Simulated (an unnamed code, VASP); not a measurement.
## Two plane-wave programs on ZrSi2

```
CELL_PARAMETERS angstrom
2.98920 0.00000 0.00000
0.00000 2.98920 0.00000
0.00000 0.00000 5.47962
ATOMIC_POSITIONS crystal
Si 0.50000 0.50000 0.72051
Si 0.50000 0.50000 0.27949
Zr 0.00000 0.00000 0.00000
```

Alike in both runs: task single point; functional PBE; k mesh 6 × 6 × 4; occupations gaussian, width 0.1 eV; no spin polarisation.

|  | VASP | unnamed code |
| --- | --- | --- |
| version | VASP 6.6.1 | unnamed code |
| potentials or method | VASP PAW PBE potentials, release 64 (Si, Zr_sv), cutoff 500 eV | scalar-relativistic, plane waves, PAW |
| valence electrons in the cell | 20 | 20 |

```tsv
	VASP	unnamed code	unnamed code less VASP
gap on the k mesh at the Fermi level (eV)	none	none	-
pressure (GPa)	26.7	26.6	-0.03
traceless stress, the component that is largest in VASP (GPa)	4.96	5.00	+0.032
rms of the force components (eV/Å)	1.576	1.572	-0.0039
```

Atom by atom the forces differ by 0.004 eV/Å (rms over components). A gap of «none» marks a metal or a gap that the smearing closes.
